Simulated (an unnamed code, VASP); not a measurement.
One calculation of CS2, two programs

Contents of INCAR:

```
  PREC = Accurate
  ENCUT = 600
  EDIFF = 1E-6
  ISMEAR = -1
  SIGMA = 0.05
  LREAL = F
  LASPH = T
  NELM = 60
  ALGO = Normal
  ISIF = 3
  LWAVE = F
  LCHARG = F
  GGA = PE
  IVDW = 13
  IBRION = 2
  NSW = 60
  EDIFFG = -0.01
```

File KPOINTS:

```
regular mesh
0
Gamma
  6 6 3
```

Contents of POSCAR:

```
CS2
1.0
    3.6457880000     -2.9943140000      0.0000000000
    3.6457880000      2.9943140000      0.0000000000
    0.0000000000      0.0000000000      9.8512570000
S C
4 2
Direct
    0.1815210000      0.8184790000      0.8868670000
    0.3184790000      0.6815210000      0.3868670000
    0.6815210000      0.3184790000      0.6131330000
    0.8184790000      0.1815210000      0.1131330000
    0.5000000000      0.5000000000      0.5000000000
    0.0000000000      0.0000000000      0.0000000000
```

The input input.yaml:

```yaml
crystal:
  lattice:
    - [3.645788, -2.994314, 0.0]
    - [3.645788, 2.994314, 0.0]
    - [0.0, 0.0, 9.851257]
  atoms:
    - { symbol: S, position: [0.181521, 0.818479, 0.886867] }
    - { symbol: S, position: [0.318479, 0.681521, 0.386867] }
    - { symbol: S, position: [0.681521, 0.318479, 0.613133] }
    - { symbol: S, position: [0.818479, 0.181521, 0.113133] }
    - { symbol: C, position: [0.5, 0.5, 0.5] }
    - { symbol: C, position: [0.0, 0.0, 0.0] }
hamiltonian:
  xc: pbe
  pseudopotentials: { kind: paw }
  dispersion: d4
kpoints:
  mp_grid: { grid: [6, 6, 3] }
scf:
  occupations: { method: fermi_dirac, width: 0.05 }
output:
  forces: true
  stress: true
  eigenvalues: true
relax:
  f_tol: 0.01
  max_steps: 40
  cell: { stress_tol: 0.05 }
```

Alike in both runs: task relaxation of cell and atoms; functional PBE; dispersion D4; k mesh 6 × 6 × 3; occupations fermi-dirac, width 0.05 eV; no spin polarisation.

|  | VASP | unnamed code |
| --- | --- | --- |
| version | VASP 6.6.1 | unnamed code |
| potentials or method | VASP PAW PBE potentials, release 64 (S, C) | unnamed-code PAW |
| plane-wave cutoff (eV) | 600 | 420 |
| valence electrons in the cell | 32 | 32 |

```tsv
	VASP	unnamed code	unnamed code less VASP
gap on the k mesh at the Fermi level, each at its own relaxed structure (eV)	2.84	2.90	+0.057
relaxed volume (Å³/atom)	25.32	25.57	+0.245
relaxed cell length with the largest relative difference (Å)	9.059	9.289	+0.2301
```

Noted on VASP's run: the volume moved by over 15 %. Noted on the unnamed code's run: the volume moved by over 15 %; odd divisions of the mesh miss points on the zone boundary, where band edges often lie, so the gap on the mesh can be too wide; the plane-wave basis is chosen anew once the cell has moved, so the energies of steps on either side of that aren't comparable.

How long it took:

- unnamed code: 52 s of wall time on 2 threads of an Arm Neoverse V2, started by `dft run input.yaml --threads 2 --pin off --max-ram 5632MiB --backend cpu --events-out ev --progress --plain --runs-dir out`.

Each run was timed once on a host shared with other jobs, which can slow it. The unnamed code's time covers its whole relaxation, of 15 steps. The unnamed code was a development build. These times show the scale of the cost.
